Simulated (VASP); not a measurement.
Here is a VASP 6.6.1 calculation.

INCAR

```
SYSTEM = Sc8H
ALGO     = Normal         ! electronic algorithm
DIPOL    = 0.5 0.5 0.316
EDIFF    = 1E-7           ! SCF threshold, eV
ENCUT    = 520            ! plane-wave cutoff, eV
GGA      = CA             ! functional
IDIPOL   = 3            
ISIF     = 2              ! what is computed and relaxed
ISMEAR   = 0              ! smearing method
LASPH    = .TRUE.         ! aspherical terms in the spheres
LCHARG   = .FALSE.        ! write CHGCAR
LDIPOL   = .TRUE.       
LREAL    = .FALSE.        ! projectors in reciprocal space
LWAVE    = .FALSE.        ! write WAVECAR
NBANDS   = 54             ! bands
NELM     = 60             ! most SCF steps
PREC     = Accurate       ! precision mode
SIGMA    = 0.1            ! smearing width, eV
```

File KPOINTS:

```
k-points
0
G
  4 6 1
  0 0 0
```

POSCAR

```
Sc8H
1.0
    6.4591689165      0.0000000000      0.0000000000
    0.0000000000      4.9849552023      0.0000000000
    0.0000000000      0.0000000000     19.0264987477
Sc H
8 1
Direct
    0.0000000000      0.7500000000      0.2102331098
    0.5000000000      0.7500000000      0.2102331098
    0.2500000000      0.2500000000      0.2592332301
    0.7500000000      0.2500000000      0.2592332301
    0.2500000000      0.7500000000      0.3431453096
    0.7500000000      0.7500000000      0.3431453096
    0.0000000000      0.2500000000      0.3955798094
    0.5000000000      0.2500000000      0.3955798094
    0.1250000000      0.6250000000      0.4319840796
```

Potentials or basis: VASP PAW LDA potentials, release 64 (Sc_sv, H).

Launch:

```bash
$ cat potpaw_LDA.64/Sc_sv/POTCAR potpaw_LDA.64/H/POTCAR > POTCAR
$ mpirun -np 1 vasp_std > vasp.out
```

What does it give for the band gap on the k mesh?

Zero (an odd number of electrons rules out a gap without spin polarisation).

What does it give for the largest force?

0.555 eV/Å.

Forces in eV/Å, atoms in the order of the input:
```
Sc  -0.042 -0.015 -0.245
Sc   0.061 -0.015 -0.395
Sc  -0.028  0.039  0.171
Sc  -0.015  0.040  0.253
Sc   0.206 -0.176 -0.005
Sc   0.084 -0.106  0.055
Sc   0.326  0.436  0.108
Sc  -0.179  0.120  0.042
H   -0.413 -0.324  0.015
```

Timing: the LDA single point behind this (9 atoms in its input) took 12 min on one MPI rank of Intel Xeon 6975P-C (Granite Rapids). The host was shared with other jobs.
